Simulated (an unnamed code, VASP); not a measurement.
Two plane-wave programs on Ti12H

```
CELL_PARAMETERS angstrom
5.90000 0.00000 0.00000
-4.42500 7.66432 0.00000
0.00000 0.00000 4.68460
ATOMIC_POSITIONS crystal
Ti 0.00152 0.99911 0.00016
Ti 0.16587 0.22459 0.49542
Ti 0.01435 0.33775 0.00123
Ti 0.16804 0.55717 0.49258
Ti 0.99712 0.66311 0.99765
Ti 0.16149 0.88666 0.49862
Ti 0.49004 0.98680 0.00737
Ti 0.66482 0.22302 0.49364
Ti 0.49443 0.33713 0.00361
Ti 0.66206 0.55569 0.49512
Ti 0.50515 0.66820 0.99562
Ti 0.66491 0.88865 0.49795
H 0.66528 0.21886 0.89556
```

Alike in both runs: functional PBE; dispersion D3(BJ); k mesh 2 × 2 × 2; occupations fermi-dirac, width 0.1 eV; no spin polarisation.

The unnamed code relaxed the structure, and its values are those at the end. VASP's run is a single point on that final structure, the one shown.

|  | VASP | unnamed code |
| --- | --- | --- |
| version | VASP 6.6.1 | unnamed code |
| potentials or method | VASP PAW PBE potentials, release 64 (Ti_sv, H) | scalar-relativistic, plane waves, PAW |
| plane-wave cutoff (eV) | 520 | 420 |
| valence electrons in the cell | 145 | 145 |

|  | VASP | unnamed code | unnamed code less VASP |
| --- | --- | --- | --- |
| rms of the force components (eV/Å) | 0.010 | 0.008 | -0.0016 |

The k mesh is coarse, so the values compare programs but aren't converged.

Cost of the runs:

- unnamed code: 22 s of wall time on 1 thread of an Arm Neoverse V2, started by `dft run input.yaml --threads 1 --pin off --max-ram 3072MiB --backend cpu --events-out ev --progress --plain --runs-dir out`.

Each time is that of a single run on a host shared with other jobs, which can slow it. The unnamed code's time covers its whole relaxation, of 4 steps. The unnamed code was a development build.
